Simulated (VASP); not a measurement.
# ZnCu4 in VASP: further runs, part 2 of 2

VASP 6.6.1.

**3. Single point, LDA**

The input, INCAR:

```
SYSTEM = ZnCu4
ALGO     = Normal         ! electronic algorithm
DIPOL    = 0.5 0.5 0.500
EDIFF    = 1E-7           ! SCF threshold, eV
ENCUT    = 520            ! plane-wave cutoff, eV
IDIPOL   = 3            
ISIF     = 2              ! what is computed and relaxed
ISMEAR   = -1             ! smearing method
LASPH    = .True.         ! aspherical terms in the spheres
LCHARG   = .True.         ! write CHGCAR
LDIPOL   = .True.       
LELF     = .True.         ! ELF
LREAL    = .False.        ! projectors in reciprocal space
LVACPOTAV= .True.       
LVHAR    = .True.       
LWAVE    = .False.        ! write WAVECAR
NBANDS   = 36             ! bands
NELM     = 100            ! most SCF steps
PREC     = Accurate       ! precision mode
SIGMA    = 0.1            ! smearing width, eV
```

The input, KPOINTS:

```
k-points
0
Gamma
  13 13 1
  0 0 0
```

The input, POSCAR:

```
ZnCu4
1.0
    2.4876687211      0.0000000000      0.0000000000
    0.0000000000      2.4876687211      0.0000000000
    0.0000000000      0.0000000000     23.0362000000
Cu Zn
4 1
Direct
    0.0000000000      0.0000000000      0.3493743142
    0.5000000000      0.5000000000      0.4233152411
    0.5000000000      0.5000000000      0.5766847585
    0.0000000000      0.0000000000      0.6506256868
    0.0000000000      0.0000000000      0.4999999994
```

Potentials or basis: VASP PAW LDA potentials, release 64 (Cu, Zn).

On the command line:

```console
$ cat potpaw_LDA.64/Cu/POTCAR potpaw_LDA.64/Zn/POTCAR > POTCAR
$ mpirun -np 1 vasp_std > vasp.out
```

OUTCAR:

```text
SYSTEM = ZnCu4
   EDIFF = 1E-7
   ENCUT = 520
   ISIF = 2
   ISMEAR = -1
   LASPH = .True.
   LREAL = .False.
   NELM = 100
   PREC = Accurate

 ion  position               nearest neighbor table
   1  0.000  0.000  0.349-   2 2.45   2 2.45   2 2.45   2 2.45
   2  0.500  0.500  0.423-   1 2.45   1 2.45   1 2.45   1 2.45   5 2.49   5 2.49   5 2.49   5 2.49

   3  0.500  0.500  0.577-   4 2.45   4 2.45   4 2.45   4 2.45   5 2.49   5 2.49   5 2.49   5 2.49

   4  0.000  0.000  0.651-   3 2.45   3 2.45   3 2.45   3 2.45
   5  0.000  0.000  0.500-   2 2.49   2 2.49   2 2.49   2 2.49   3 2.49   3 2.49   3 2.49   3 2.49

  LATTYP: Found a simple tetragonal cell.
 ALAT       =     2.4876687211
 C/A-ratio  =     9.2601558257

  Lattice vectors:

 A1 = (   2.4876687211,   0.0000000000,   0.0000000000)
 A2 = (   0.0000000000,   2.4876687211,   0.0000000000)
 A3 = (   0.0000000000,   0.0000000000,  23.0362000000)

Analysis of symmetry for initial positions (statically):
=====================================================================
 Subroutine PRICEL returns:
 Original cell was already a primitive cell.

 Routine SETGRP: Setting up the symmetry group for a
 simple tetragonal supercell.

 Subroutine GETGRP returns: Found 16 space group operations
 (whereof 16 operations were pure point group operations)
 out of a pool of 16 trial point group operations.

The static configuration has the point symmetry D_4h.

Analysis of symmetry for dynamics (positions and initial velocities):
=====================================================================
 Subroutine PRICEL returns:
 Original cell was already a primitive cell.

 Routine SETGRP: Setting up the symmetry group for a
 simple tetragonal supercell.
[... 129 lines left out ...]
   IMIX   =      4    mixing-type and parameters
     AMIX     =   0.40;   BMIX     =  1.00
     AMIX_MAG =   1.60;   BMIX_MAG =  1.00
  volume/ion in A,a.u.               =      28.51       192.41
  Fermi-wavevector in a.u.,A,eV,Ry     =   1.198962  2.265710 19.558519  1.437511
  Thomas-Fermi vector in A             =   2.334837
   LORBIT       =      0    0 simple, 1 ext, 2 COOP (PROOUT), +10 PAW based schemes
   GGA     = CA    functional components
   LHFCALC =     F    Hartree Fock is set to
   AEXX    =    0.0000 exact exchange contribution
   IVDW    =     0    specifies the selected vdW correction
   LEPSILON=     F    determine dielectric tensor
   LRPA    =     F    only Hartree local field effects (RPA)
 non-spin polarized calculation
  energy-cutoff  :      520.00
  volume of cell :      142.56
 maximum number of plane-waves:      3907
 NGX is ok and might be reduce to    20

 number of electron      56.0000069 magnetization

 dipolmoment           0.000000      0.000000      0.000000 electrons x Angstroem

 Free energy of the ion-electron system (eV)
  ---------------------------------------------------
  ext. energy  EPLUGINS =         0.00000000
  ---------------------------------------------------
  free energy    TOTEN  =       -19.30784993 eV

  energy without entropy =      -19.25326569  energy(sigma->0) =      -19.28055781

 E-fermi :   0.0751     XC(G=0):  -6.0723

 val. band max:        0.0405867983   @ k =   0.4615   0.2308   0.0000
 cond. band min:       0.1019995193   @ k =   0.3846   0.2308   0.0000
 fundamental gap:      0.0614127210
 Fermi energy:         0.0751484325

 k-point     1 :       0.0000    0.0000    0.0000
  band No.  band energies     occupation
      1     -10.9688      2.00000
      2      -8.7897      2.00000
      3      -8.7280      2.00000
      4      -8.6763      2.00000
      5      -7.5419      2.00000
      6      -7.5419      2.00000
[... 925 lines left out ...]
     35       7.8806      0.00000
     36       8.9309      0.00000

 [... further k-points ...]

------------------------ aborting loop because EDIFF is reached ----------------------------------------

  FORCE on cell =-STRESS in cart. coord.  units (eV):
  Direction    XX          YY          ZZ          XY          YZ          ZX
  --------------------------------------------------------------------------------------
  -------------------------------------------------------------------------------------
  Total        1.1653198      1.1653198      2.0706412      0.0000000      0.0000000      0.0000000
  in kB       13.0966365     13.0966365     23.2712393      0.0000000      0.0000000      0.0000000
  external PRESSURE =      16.4881707 kB  Pullay stress =       0.0000000 kB

 VOLUME and BASIS-vectors are now :
 -----------------------------------------------------------------------------
  energy-cutoff  :      520.00
  volume of cell :      142.56
      direct lattice vectors                 reciprocal lattice vectors
     2.487668721  0.000000000  0.000000000     0.401982785  0.000000000  0.000000000
     0.000000000  2.487668721  0.000000000     0.000000000  0.401982785  0.000000000
     0.000000000  0.000000000 23.036200000     0.000000000  0.000000000  0.043409937

 POSITION                                       TOTAL-FORCE (eV/Angst)
 -----------------------------------------------------------------------------------
      0.00000      0.00000      8.04826        -0.000000     -0.000000     -0.131905
      1.24383      1.24383      9.75157         0.000000     -0.000000     -0.334358
      1.24383      1.24383     13.28463        -0.000000      0.000000      0.334358
      0.00000      0.00000     14.98794         0.000000      0.000000      0.131905
      0.00000      0.00000     11.51810        -0.000000     -0.000000     -0.000000
 -----------------------------------------------------------------------------------
    total drift:                               -0.000000      0.000000      0.000002

  FREE ENERGIE OF THE ION-ELECTRON SYSTEM (eV)
  ---------------------------------------------------
  free  energy   TOTEN  =       -19.3078499260 eV

  energy  without entropy=      -19.2532656945  energy(sigma->0) =      -19.28055781

 vacuum level on the upper side and lower side of the slab         4.919         4.919
```

stdout:

```text
POSCAR found type information on POSCAR CuZn
 POSCAR found :  2 types and       5 ions
 scaLAPACK will be used
 LDA part: xc-table for (Slater(with rela. corr.)+CA(PZ))
 , standard interpolation
 POSCAR, INCAR and KPOINTS ok, starting setup
 FFT: planning ... GRIDC
 FFT: planning ... GRID_SOFT
 FFT: planning ... GRID
 WAVECAR not read
 entering main loop
 -----------------------------------------------------------------------------
|                                                                             |
|           W    W    AA    RRRRR   N    N  II  N    N   GGGG   !!!           |
|           W    W   A  A   R    R  NN   N  II  NN   N  G    G  !!!           |
|           W    W  A    A  R    R  N N  N  II  N N  N  G       !!!           |
|           W WW W  AAAAAA  RRRRR   N  N N  II  N  N N  G  GGG   !            |
|           WW  WW  A    A  R   R   N   NN  II  N   NN  G    G                |
|           W    W  A    A  R    R  N    N  II  N    N   GGGG   !!!           |
|                                                                             |
|     Did not find any points to average over, which means that no vacuum     |
|     field-free region was found. Please increase the size of  your cell     |
|     in the dimension of the dipole correction to obtain accurate            |
|     workfunction values.                                                    |
|                                                                             |
 -----------------------------------------------------------------------------
```

It took 4.2 min on 1 thread of Oxide Virtual Turin-like, shared host; peak memory 0.24 GiB.

Results:

```
Free energy            : -19.3078 eV
Largest force          : 0.334 eV/Å
Band gap on the k mesh : zero (bands 28 and 29 overlap by 4.63 eV)
```

Forces on the atoms (eV/Å):
```
Cu   0.000  0.000 -0.132
Cu   0.000  0.000 -0.334
Cu   0.000  0.000  0.334
Cu   0.000  0.000  0.132
Zn   0.000  0.000  0.000
```

Levels at points of the mesh, in eV from the Fermi level:
| k point | band 24 | band 25 | band 26 | band 27 | band 28 | band 29 | band 30 | band 31 | band 32 | band 33 |
| --- | --- | --- | --- | --- | --- | --- | --- | --- | --- | --- |
| (0.00, 0.00, 0.00) | -1.90 | -1.90 | -1.87 | -1.87 | -1.67 | -1.67 | -0.45 | 0.71 | 4.52 | 4.87 |

The gap in the log of VASP goes by the Fermi energy; the results here count the filled bands.